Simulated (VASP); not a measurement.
# Ta5W4 (I4/m) in VASP: single point with r2SCAN

Aim: the single point of Ta5W4 with r2SCAN.

Everything below comes from runs of VASP 6.6.1. Logs are shortened: lines on timing, memory, paths and dates and some standing lists are left out, and cuts for length are marked.

## Step 1: The cell of the first run

The structure is tetragonal, space group I4/m (No. 87). The conventional cell has a = 9.453 Å, b = 9.453 Å, c = 3.309 Å, α = 90.00°, β = 90.00°, γ = 90.00°. Within 3.6 Å of Ta (site symmetry 4/m) lie 4 W at 2.73 Å and 10 Ta at 2.77 to 3.31 Å. Within 3.4 Å of Ta (site symmetry m) lie 5 W at 2.52 to 2.58 Å and 8 Ta at 2.77 to 3.31 Å. Within 3.4 Å of W (site symmetry m) lie 6 Ta at 2.52 to 2.73 Å and 6 W at 3.31 to 3.40 Å.

## Step 2: Single point, r2SCAN

The input, POSCAR:

```
Ta5W4
1.0
    0.0000000000      0.0000000000      3.3089710000
    4.7264470000     -4.7264470000      1.6544850000
    4.7264470000      4.7264470000     -1.6544850000
Ta W
5 4
Direct
    0.0000000000      0.0000000000      0.0000000000
    0.3682000000      0.9368000000      0.6732000000
    0.3050000000      0.3268000000      0.9368000000
    0.6318000000      0.0632000000      0.3268000000
    0.6950000000      0.6732000000      0.0632000000
    0.2840000000      0.7678000000      0.3358000000
    0.0518000000      0.6642000000      0.7678000000
    0.7160000000      0.2322000000      0.6642000000
    0.9482000000      0.3358000000      0.2322000000
```

The input, INCAR.step1:

```
ALGO = Normal ; EDIFF = 1E-4
ENCUT = 520 ; GGA = PE
ISMEAR = 0 ; LASPH = True
LCHARG = False ; LREAL = False
LWAVE = True ; NBANDS = 66
NELM = 80 ; PREC = Accurate
SIGMA = 0.1685
```

The input, INCAR.step2:

```
ALGO = Normal ; EDIFF = 1E-6
ENCUT = 520 ; ISIF = 2
ISMEAR = 0 ; ISTART = 1
LASPH = True ; LCHARG = False
LMIXTAU = True ; LREAL = False
LWAVE = False ; METAGGA = R2SCAN
NBANDS = 66 ; NELM = 80
PREC = Accurate ; SIGMA = 0.1685
```

The input, KPOINTS:

```
k-points
0
Gamma
  6 6 6
```

Potentials or basis: VASP PAW PBE potentials, release 64 (Ta_pv, W_sv).

Command:

```
> cat potpaw_PBE.64/Ta_pv/POTCAR potpaw_PBE.64/W_sv/POTCAR > POTCAR
> cp INCAR.step1 INCAR
> mpirun -np 1 vasp_std > vasp.out
> cp INCAR.step2 INCAR
> mpirun -np 1 vasp_std > vasp.out
```

OUTCAR:

```text
EDIFF = 1E-6
   ENCUT = 520
   ISIF = 2
   ISMEAR = 0
   ISTART = 1
   LASPH = True
   LREAL = False
   METAGGA = R2SCAN
   NELM = 80
   PREC = Accurate

 ion  position               nearest neighbor table
   1  0.000  0.000  0.000-   7 2.73   9 2.73   8 2.73   6 2.73   3 2.77   5 2.77   4 2.77   2 2.77
                             4 2.77   2 2.77   5 2.77   3 2.77
   2  0.368  0.937  0.673-   6 2.52   7 2.54   7 2.54   8 2.58   8 2.58   1 2.77   1 2.77   4 2.97
                             4 2.97   3 3.15   5 3.15
   3  0.305  0.327  0.937-   7 2.52   8 2.54   8 2.54   9 2.58   9 2.58   1 2.77   1 2.77   5 2.97
                             5 2.97   2 3.15   4 3.15
   4  0.632  0.063  0.327-   8 2.52   9 2.54   9 2.54   6 2.58   6 2.58   1 2.77   1 2.77   2 2.97
                             2 2.97   5 3.15   3 3.15
   5  0.695  0.673  0.063-   9 2.52   6 2.54   6 2.54   7 2.58   7 2.58   1 2.77   1 2.77   3 2.97
                             3 2.97   4 3.15   2 3.15
   6  0.284  0.768  0.336-   2 2.52   5 2.54   5 2.54   4 2.58   4 2.58   1 2.73   7 3.40   9 3.40
                             9 3.40   7 3.40
   7  0.052  0.664  0.768-   3 2.52   2 2.54   2 2.54   5 2.58   5 2.58   1 2.73   6 3.40   8 3.40
                             8 3.40   6 3.40
   8  0.716  0.232  0.664-   4 2.52   3 2.54   3 2.54   2 2.58   2 2.58   1 2.73   9 3.40   7 3.40
                             7 3.40   9 3.40
   9  0.948  0.336  0.232-   5 2.52   4 2.54   4 2.54   3 2.58   3 2.58   1 2.73   8 3.40   6 3.40
                             6 3.40   8 3.40

  LATTYP: Found a body centered tetragonal cell.
 ALAT       =     9.4528940000
 C/A-ratio  =     0.3500484613

  Lattice vectors:

 A1 = (   4.7264470000,  -4.7264470000,  -1.6544860000)
 A2 = (  -4.7264470000,   4.7264470000,  -1.6544850000)
 A3 = (   4.7264470000,   4.7264470000,   1.6544860000)

Analysis of symmetry for initial positions (statically):
=====================================================================
 Subroutine PRICEL returns:
 Original cell was already a primitive cell.

 Routine SETGRP: Setting up the symmetry group for a
 body centered tetragonal supercell.

 Subroutine GETGRP returns: Found  8 space group operations
 (whereof  8 operations were pure point group operations)
 out of a pool of 16 trial point group operations.

The static configuration has the point symmetry C_4h.

Analysis of symmetry for dynamics (positions and initial velocities):
=====================================================================
 Subroutine PRICEL returns:
 Original cell was already a primitive cell.

 Routine SETGRP: Setting up the symmetry group for a
 body centered tetragonal supercell.

 Subroutine GETGRP returns: Found  8 space group operations
 (whereof  8 operations were pure point group operations)
 out of a pool of 16 trial point group operations.

The dynamic configuration has the point symmetry C_4h.

 Subroutine INISYM returns: Found  8 space group operations
 (whereof  8 operations are pure point group operations),
 and found     1 'primitive' translations

----------------------------------------------------------------------------------------

                                     Primitive cell

  volume of cell :     147.8402

  direct lattice vectors                    reciprocal lattice vectors
     0.000000000  0.000000000  3.308971000     0.000000000  0.105787677  0.302208753
     4.726447000 -4.726447000  1.654485000     0.105787709 -0.105787709  0.000000000
     4.726447000  4.726447000 -1.654485000     0.105787709  0.105787709  0.000000000

  length of vectors
     3.308971000  6.885922095  6.885922095     0.320189261  0.149606413  0.149606413

  position of ions in fractional coordinates (direct lattice)
     0.000000000  0.000000000  0.000000000
     0.368200000  0.936800000  0.673200000
     0.305000000  0.326800000  0.936800000
     0.631800000  0.063200000  0.326800000
     0.695000000  0.673200000  0.063200000
     0.284000000  0.767800000  0.335800000
     0.051800000  0.664200000  0.767800000
     0.716000000  0.232200000  0.664200000
     0.948200000  0.335800000  0.232200000

  ion indices of the primitive-cell ions
   primitive index   ion index
                 1           1
                 2           2
                 3           3
                 4           4
                 5           5
                 6           6
                 7           7
                 8           8
                 9           9

----------------------------------------------------------------------------------------

 KPOINTS: k-points

Automatic generation of k-mesh.
 Grid dimensions read from file:
 generate k-points for:    6    6    6

 Generating k-lattice:

  Cartesian coordinates                     Fractional coordinates (reciprocal lattice)
     0.000000000  0.017631280  0.050368126     0.166666667  0.000000000 -0.000000000
     0.017631285 -0.017631285  0.000000000     0.000000000  0.166666667  0.000000000
     0.017631285  0.017631285  0.000000000     0.000000000  0.000000000  0.166666667

  Length of vectors
     0.053364877  0.024934402  0.024934402

  Shift w.r.t. Gamma in fractional coordinates (k-lattice)
     0.000000000  0.000000000  0.000000000

 Subroutine IBZKPT returns following result:
 ===========================================

 Found     36 irreducible k-points:

 Following reciprocal coordinates:
            Coordinates               Weight
  0.000000  0.000000  0.000000      1.000000
  0.166667 -0.000000  0.000000      8.000000
  0.333333 -0.000000  0.000000      8.000000
  0.500000 -0.000000  0.000000      4.000000
  0.000000  0.166667  0.000000      4.000000
  0.333333  0.166667  0.000000      8.000000
[... 16 lines left out ...]
  0.166667  0.333333  0.166667      8.000000
 -0.333333  0.333333  0.166667      4.000000
 [... further k-points ...]
   k-points           NKPTS =     36   k-points in BZ     NKDIM =     36   number of bands    NBANDS=     66
   number of dos      NEDOS =    301   number of ions     NIONS =      9
   total plane-waves  NPLWV =  81648
   dimension x,y,z NGX =    28 NGY =   54 NGZ =   54
   dimension x,y,z NGXF=    56 NGYF=  108 NGZF=  108
   ions per type =               5   4
   NGX,Y,Z   is equivalent  to a cutoff of  14.07, 13.04, 13.04 a.u.
   NGXF,Y,Z  is equivalent  to a cutoff of  28.13, 26.07, 26.07 a.u.
 SYSTEM =  unknown system
   PREC   = accura    normal or accurate (medium, high low for compatibility)
   ISTART =      1    job   : 0-new  1-cont  2-samecut
   ICHARG =      0    charge: 1-file 2-atom 10-const
   ISPIN  =      1    spin polarized calculation?
   LNONCOLLINEAR =      F non collinear calculations
   LSORBIT =      F    spin-orbit coupling
   LASPH  =      T    aspherical Exc in radial PAW
   ENCUT  =  520.0 eV  38.22 Ry    6.18 a.u.   6.15 12.80 12.80*2*pi/ulx,y,z
   NELM   =     80;   NELMIN=  2; NELMDL=  0     # of ELM steps
   EDIFF  = 0.1E-05   stopping-criterion for ELM
   LREAL  =      F    real-space projection
   EDIFFG = 0.1E-04   stopping-criterion for IOM
   NSW    =      0    number of steps for IOM
   IBRION =     -1    ionic relax: 0-MD 1-quasi-New 2-CG
   NFREE  =      0    steps in history (QN), initial steepest desc. (CG)
   ISIF   =      2    stress and relaxation
   ISYM   =      2    0-nonsym 1-usesym 2-fastsym
   POTIM  = 0.5000    time-step for ionic-motion
   TEBEG  =    0.0;   TEEND  =   0.0 temperature during run
   PSTRESS=    0.0 pullay stress
   NELECT =     111.0000    total number of electrons
   NUPDOWN=      -1.0000    fix difference up-down
   EMIN   =  10.00;   EMAX   =-10.00  energy-range for DOS
   EFERMI =   0.00;   METHOD = LEGACY
   ISMEAR =     0;   SIGMA  =   0.17  broadening in eV -4-tet -1-fermi 0-gaus
   EFERMI_NEDOS =   21; number of points for ismear=-14 and -15
   IALGO  =     38    algorithm
   IMIX   =      4    mixing-type and parameters
     AMIX     =   0.40;   BMIX     =  1.00
     AMIX_MAG =   1.60;   BMIX_MAG =  1.00
  volume/ion in A,a.u.               =      16.43       110.85
  Fermi-wavevector in a.u.,A,eV,Ry     =   1.487938  2.811796 30.122767  2.213961
  Thomas-Fermi vector in A             =   2.601036
   LORBIT       =      0    0 simple, 1 ext, 2 COOP (PROOUT), +10 PAW based schemes
   METAGGA = R2SCAN    functional components
   LHFCALC =     F    Hartree Fock is set to
   AEXX    =    0.0000 exact exchange contribution
   IVDW    =     0    specifies the selected vdW correction
   LEPSILON=     F    determine dielectric tensor
   LRPA    =     F    only Hartree local field effects (RPA)
 non-spin polarized calculation
 Gauss-broadening in eV      SIGMA  =   0.17
  energy-cutoff  :      520.00
  volume of cell :      147.84
 maximum number of plane-waves:      4010
 NGX is ok and might be reduce to    28

 number of electron     111.0000005 magnetization

 Free energy of the ion-electron system (eV)
  ---------------------------------------------------
  ext. energy  EPLUGINS =         0.00000000
  ---------------------------------------------------
  free energy    TOTEN  =      -439.01684276 eV

  energy without entropy =     -438.93406753  energy(sigma->0) =     -438.97545515

 E-fermi :   8.1190     XC(G=0): -14.2470

 val. band max:        8.1156162201   @ k =   0.3333  -0.0000   0.0000
 cond. band min:       8.1395555213   @ k =   0.0000   0.1667   0.1667
 fundamental gap:      0.0239393012
 Fermi energy:         8.1189738754

 k-point     1 :       0.0000    0.0000    0.0000
  band No.  band energies     occupation
      1     -67.0678      2.00000
      2     -67.0658      2.00000
      3     -67.0658      2.00000
      4     -67.0624      2.00000
      5     -31.0346      2.00000
      6     -31.0277      2.00000
[... 58 lines left out ...]
     65      11.0920      0.00000
     66      11.4630      0.00000

 k-point     2 :       0.1667   -0.0000    0.0000
  band No.  band energies     occupation
      1     -67.0665      2.00000
      2     -67.0644      2.00000
      3     -67.0643      2.00000
      4     -67.0613      2.00000
      5     -31.0656      2.00000
      6     -31.0562      2.00000
[... 1576 lines left out ...]
     65      10.8182      0.00000
     66      11.3250      0.00000

 [... further k-points ...]

------------------------ aborting loop because EDIFF is reached ----------------------------------------

  FORCE on cell =-STRESS in cart. coord.  units (eV):
  Direction    XX          YY          ZZ          XY          YZ          ZX
  --------------------------------------------------------------------------------------
  -------------------------------------------------------------------------------------
  Total       42.6766332     42.6766332     28.2872102      0.0000075      0.0000045     -0.0000000
  in kB      462.4962244    462.4962244    306.5548273      0.0000815      0.0000489     -0.0000000
  external PRESSURE =     410.5157587 kB  Pullay stress =       0.0000000 kB

 VOLUME and BASIS-vectors are now :
 -----------------------------------------------------------------------------
  energy-cutoff  :      520.00
  volume of cell :      147.84
      direct lattice vectors                 reciprocal lattice vectors
     0.000000000  0.000000000  3.308971000     0.000000000  0.105787677  0.302208753
     4.726447000 -4.726447000  1.654485000     0.105787709 -0.105787709  0.000000000
     4.726447000  4.726447000 -1.654485000     0.105787709  0.105787709  0.000000000

 POSITION                                       TOTAL-FORCE (eV/Angst)
 -----------------------------------------------------------------------------------
      0.00000      0.00000      0.00000         0.000000      0.000000     -0.000000
      7.60958     -1.24589      1.65449         0.990657     -0.827262     -0.000000
      5.97234      2.88313      0.00000         0.827262      0.990657      0.000000
      1.84331      1.24589      1.65449        -0.990657      0.827262      0.000000
      3.48056     -2.88313      3.30897        -0.827262     -0.990657     -0.000000
      5.21611     -2.04183      1.65449        -0.724268      4.283498      0.000000
      6.76827      0.48966      0.00000        -4.283498     -0.724268     -0.000000
      4.23679      2.04183      1.65449         0.724268     -4.283498     -0.000000
      2.68462     -0.48966      3.30897         4.283498      0.724268      0.000000
 -----------------------------------------------------------------------------------
    total drift:                                0.000000      0.000000      0.000000

  FREE ENERGIE OF THE ION-ELECTRON SYSTEM (eV)
  ---------------------------------------------------
  free  energy   TOTEN  =      -439.0168427587 eV

  energy  without entropy=     -438.9340675326  energy(sigma->0) =     -438.97545515
```

It took 24 min on 1 thread of Intel Xeon 8259CL, shared host; peak memory 0.47 GiB.

What came out:

| Property | Result |
| --- | --- |
| Free energy | -439.0168 eV |
| Pressure | 41.1 GPa |
| Largest force | 4.344 eV/Å |
| Band gap on the k mesh | zero (an odd number of electrons rules out a gap without spin polarisation) |

Forces on the atoms (eV/Å):
```
Ta   0.000  0.000  0.000
Ta   0.991 -0.827  0.000
Ta   0.827  0.991  0.000
Ta  -0.991  0.827  0.000
Ta  -0.827 -0.991  0.000
W   -0.724  4.283  0.000
W   -4.283 -0.724  0.000
W    0.724 -4.283  0.000
W    4.283  0.724  0.000
```

Caveat: the stress differs along the axes, from 31 to 46 GPa; the PAW data sets were made with another functional, which shifts forces and pressure a little; spin-orbit coupling is left out, which moves the levels of the heavy elements.

The gap in the log of VASP goes by the Fermi energy; the results here count the filled bands.